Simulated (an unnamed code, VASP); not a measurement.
# Zr3PdSe4 in VASP and in the unnamed code

```
Zr Pd Se
1.0
     7.16279    0.00000    0.00000
    -3.58139    6.20316    0.00000
     0.00000    0.00000    3.65887
Zr Pd Se
3 1 4
Direct
  0.02203 0.51101 0.00000
  0.48899 0.97797 0.00000
  0.48899 0.51101 0.00000
  0.00000 0.00000 0.00000
  0.16479 0.83521 0.50000
  0.16479 0.32958 0.50000
  0.66667 0.33333 0.50000
  0.67042 0.83521 0.50000
```

Alike in both runs: functional PBE; k mesh 2 × 2 × 3; occupations gaussian, width 0.15 eV; no spin polarisation.

The unnamed code relaxed the structure, and its values are those at the end. VASP's run is a single point on that final structure, the one shown.

|  | VASP | unnamed code |
| --- | --- | --- |
| version | VASP 6.6.1 | unnamed code |
| potentials or method | VASP PAW PBE potentials, release 64 (Zr_sv, Pd, Se) | scalar-relativistic, plane waves, PAW |
| plane-wave cutoff (eV) | 520 | 420 |
| valence electrons in the cell | 70 | 118 |

VASP gave:

* gap on the k mesh at the Fermi level (eV): none
* pressure (GPa): 0.1
* rms of the force components (eV/Å): 0.033

**Question.** What did the unnamed code give for the same quantities?

**Answer.** gap on the k mesh at the Fermi level (eV): none; pressure (GPa): 0.0; rms of the force components (eV/Å): 0.037.

A gap of «none» marks a metal or a gap that the smearing closes. VASP's potentials hold 70 valence electrons a cell and the unnamed code's 118, so a difference there can come from the potentials and not from the codes.

The k mesh is coarse, so the values compare programs but aren't converged.

Cost of the runs:

|  | VASP | unnamed code |
| --- | --- | --- |
| wall time | not given | 24 s |
| run on | 1 core | 1 thread |
| processor | Intel Xeon Platinum 8488C (Sapphire Rapids) | Arm Neoverse V2 |
| launch command | `mpirun -np 1 vasp_std > vasp.out` | `dft run input.yaml --threads 1 --pin off --max-ram 2560MiB --backend cpu --events-out ev --progress --plain --runs-dir out` |

Each run was timed once on a shared host, so it is rough. The unnamed code's time covers its whole relaxation, of 5 steps. The unnamed code was a development build. These times show the scale of the cost.
